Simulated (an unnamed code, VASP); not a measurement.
## Two plane-wave programs on Sr3Nb

```
Sr Nb
1.0
    -2.68937    2.68937    5.14785
     2.68937   -2.68937    5.14785
     2.68937    2.68937   -5.14785
Sr Nb
3 1
Cartesian
  0.0000 0.0000 5.1478
  2.6894 0.0000 2.5739
  0.0000 2.6894 2.5739
  0.0000 0.0000 0.0000
```

Alike in both runs: functional PBE; k mesh 6 × 6 × 6; occupations gaussian, width 0.1 eV; no spin polarisation.

The unnamed code relaxed the structure, and its values are those at the end. VASP's run is a single point on that final structure, the one shown.

```csv
,VASP,unnamed code
version,VASP 6.6.1,unnamed code
potentials or method,"VASP PAW PBE potentials, release 64 (Sr_sv, Nb_sv)","scalar-relativistic, plane waves, PAW"
plane-wave cutoff (eV),520,420
valence electrons in the cell,43,43
```

```csv
,VASP,unnamed code,unnamed code less VASP
gap on the k mesh at the Fermi level (eV),none,none,-
pressure (GPa),0.1,0.1,-0.02
```

A gap of «none» marks a metal or a gap that the smearing closes. With one functional, cell and mesh, what is left measures potentials, basis and numerics.

How long it took:

|  | unnamed code | VASP |
| --- | --- | --- |
| wall time | 16 s | not given |
| run on | 1 thread | 1 core |
| processor | Intel Xeon 6975P-C (Granite Rapids) | Intel Xeon 6975P-C (Granite Rapids) |
| launch command | `dft run input.yaml --threads 1 --pin off --max-ram 2560MiB --backend cpu --events-out ev --progress --plain --runs-dir out` | `mpirun -np 1 vasp_std > vasp.out` |

Each time is that of a single run on a host shared with other jobs, which can slow it. The unnamed code's time covers its whole relaxation, of 6 steps. The unnamed code was a development build.
